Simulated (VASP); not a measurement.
Input of a VASP 6.6.1 run:

File INCAR:

```
SYSTEM = Pb
PREC = Accurate
ENCUT = 500
EDIFF = 1E-6
ISMEAR = -1
SIGMA = 0.15
LREAL = .False.
LASPH = .True.
NELM = 120
ALGO = Normal
ISIF = 2
LWAVE = .False.
LCHARG = .False.
GGA = PS
NBANDS = 13
GGA_COMPAT = .False.
```

KPOINTS

```
regular mesh
0
Gamma
  16 16 16
  0 0 0
```

File POSCAR:

```
Pb
1.0
    0.0000000000      2.4674042415      2.4674042415
    2.4674042415      0.0000000000      2.4674042415
    2.4674042415      2.4674042415      0.0000000000
Pb
1
Direct
    0.0000000000      0.0000000000      0.0000000000
```

Potentials or basis: VASP PAW PBE potentials, release 64 (Pb_d).

Command:

```bash
$ cat potpaw_PBE.64/Pb_d/POTCAR > POTCAR
$ mpirun -np 1 vasp_std > vasp.out
```

Task: What does it give for the pressure?

Result: -0.1 GPa.

Task: Predict the band gap on the k mesh.

Result: Zero (bands 7 and 8 overlap by 9.21 eV).

Caveat: the PAW data sets were made with another functional, which shifts forces and pressure a little; spin-orbit coupling is left out, which moves the levels of the heavy elements.

Cost: the PBEsol single point behind this took 39 s (wall time) on one MPI rank of Intel Xeon 8481C. The host was shared with other jobs.
